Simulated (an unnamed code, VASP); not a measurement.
Be3CuTe in VASP and in the unnamed code

```
CELL_PARAMETERS angstrom
4.01782 0.00000 0.00000
0.00000 4.01782 0.00000
0.00000 0.00000 4.01782
ATOMIC_POSITIONS crystal
Be 0.00000 0.50000 0.50000
Be 0.50000 0.00000 0.50000
Be 0.50000 0.50000 0.00000
Cu 0.50000 0.50000 0.50000
Te 0.00000 0.00000 0.00000
```

Alike in both runs: task relaxation of cell and atoms; functional PBE; k mesh 4 × 4 × 4; occupations gaussian, width 0.1 eV; no spin polarisation.

|  | VASP | unnamed code |
| --- | --- | --- |
| version | VASP 6.6.1 | unnamed code |
| potentials or method | VASP PAW PBE potentials, release 64 (Be, Cu, Te), cutoff 600 eV | scalar-relativistic, plane waves, PAW |
| valence electrons in the cell | 23 | 41 |

|  | VASP | unnamed code | unnamed code less VASP |
| --- | --- | --- | --- |
| gap on the k mesh at the Fermi level, each at its own relaxed structure (eV) | none | none | - |
| relaxed volume (Å³/atom) | 14.94 | 14.93 | -0.009 |
| relaxed cell length with the largest relative difference (Å) | 4.211 | 4.210 | -0.0009 |

A gap of «none» marks a metal or a gap that the smearing closes. VASP's potentials hold 23 valence electrons a cell and the unnamed code's 41, so a difference there can come from the potentials and not from the codes.

The k mesh is coarse, so the values compare programs but aren't converged. Spin-orbit coupling is off throughout. Noted on VASP's run: the volume moved by over 15 %.

Cost of the runs:

|  | VASP | unnamed code |
| --- | --- | --- |
| wall time | not given | 15 s |
| run on | 1 core | 1 thread |
| processor | Intel Xeon Platinum 8375C (Ice Lake) | Intel Xeon at 2.5 GHz (Skylake/Cascade Lake) |
| launch command | `mpirun -np 1 vasp_std > vasp.out` | `dft run input.yaml --threads 1 --pin off --max-ram 2560MiB --backend cpu --events-out ev --progress --plain --runs-dir out` |

Each run was timed once on a host shared with other jobs, which can slow it. The unnamed code's time covers its whole relaxation, of 5 steps. The unnamed code was a development build. These times show the scale of the cost.
